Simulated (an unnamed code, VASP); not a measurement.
**Two plane-wave programs on KMgF3**

The input INCAR:

```
SYSTEM = KMgF3
PREC = Accurate ; ENCUT = 600
EDIFF = 1E-7 ; ISMEAR = 0
SIGMA = 0.1 ; LREAL = .FALSE.
LASPH = .TRUE. ; NELM = 100
ALGO = Normal ; ISIF = 3
LWAVE = .FALSE. ; LCHARG = .FALSE.
GGA = PE ; IBRION = 2
NSW = 90 ; EDIFFG = -0.04
```

File KPOINTS:

```
regular mesh
0
G
  6 6 4
  0 0 0
```

The input POSCAR:

```
KMgF3
1.0
    5.5588457100      0.0000000000      0.0000000000
   -2.7794228550      4.8141016005      0.0000000000
    0.0000000000      0.0000000000      4.7492092122
K Mg F
2 2 6
Direct
    0.0000000000      0.0000000000      0.5000000000
    0.0000000000      0.0000000000      0.0000000000
    0.3333333333      0.6666666667      0.7500000000
    0.6666666667      0.3333333333      0.2500000000
    0.1460000000      0.2919999999      0.2500000000
    0.8540000000      0.1460000000      0.7500000000
    0.8540000000      0.7080000001      0.7500000000
    0.1460000000      0.8540000000      0.2500000000
    0.7080000001      0.8540000000      0.2500000000
    0.2919999999      0.1460000000      0.7500000000
```

Input for the unnamed code:

```yaml
crystal:
  lattice:
    - [5.55884571, 0.0, 0.0]
    - [-2.779422855, 4.8141016005, 0.0]
    - [0.0, 0.0, 4.7492092122]
  atoms:
    - { symbol: K, position: [0.0, 0.0, 0.5] }
    - { symbol: K, position: [0.0, 0.0, 0.0] }
    - { symbol: Mg, position: [0.3333333333, 0.6666666667, 0.75] }
    - { symbol: Mg, position: [0.6666666667, 0.3333333333, 0.25] }
    - { symbol: F, position: [0.146, 0.2919999999, 0.25] }
    - { symbol: F, position: [0.854, 0.146, 0.75] }
    - { symbol: F, position: [0.854, 0.7080000001, 0.75] }
    - { symbol: F, position: [0.146, 0.854, 0.25] }
    - { symbol: F, position: [0.7080000001, 0.854, 0.25] }
    - { symbol: F, position: [0.2919999999, 0.146, 0.75] }
basis:
  ecutwfc: 420
kpoints:
  mp_grid: { grid: [6, 6, 4] }
hamiltonian:
  xc: pbe
scf:
  occupations: { method: gaussian, width: 0.1 }
  lower_state_search: "off"
output:
  forces: true
  stress: true
  eigenvalues: true
relax:
  adjacent_minimum: "off"
  f_tol: 0.04
  max_steps: 70
  cell: { stress_tol: 0.4 }
```

Alike in both runs: task relaxation of cell and atoms; functional PBE; k mesh 6 × 6 × 4; occupations gaussian, width 0.1 eV; no spin polarisation.

|  | VASP | unnamed code |
| --- | --- | --- |
| version | VASP 6.6.1 | unnamed code |
| potentials or method | VASP PAW PBE potentials, release 64 (K_sv, Mg, F), cutoff 600 eV | scalar-relativistic, plane waves, PAW |
| valence electrons in the cell | 64 | 80 |

The unnamed code gave:

| Property | Result |
| --- | --- |
| gap on the k mesh at the Fermi level, each at its own relaxed structure (eV) | 2.10 |
| relaxed volume (Å³/atom) | 15.72 |
| relaxed cell length with the largest relative difference (Å) | 4.581 |

Task: What did VASP give for the same quantities?

Result: gap on the k mesh at the Fermi level, each at its own relaxed structure (eV): 2.00; relaxed volume (Å³/atom): 15.79; relaxed cell length with the largest relative difference (Å): 4.607.

VASP's potentials hold 64 valence electrons a cell and the unnamed code's 80, so a difference there can come from the potentials and not from the codes.

Noted on VASP's run: the volume moved by over 15 %.

Time and hardware:

|  | unnamed code | VASP |
| --- | --- | --- |
| wall time | 133 s | not given |
| run on | 1 thread | 1 core |
| processor | Arm Neoverse V1 | Intel Xeon 6975P-C (Granite Rapids) |
| launch command | `dft run input.yaml --threads 1 --pin off --max-ram 2560MiB --backend cpu --events-out ev --progress --plain --runs-dir out` | `mpirun -np 1 vasp_std > vasp.out` |

Each run was timed once on a host shared with other jobs, which can slow it. The unnamed code's time covers its whole relaxation, of 12 steps. The unnamed code was a development build.
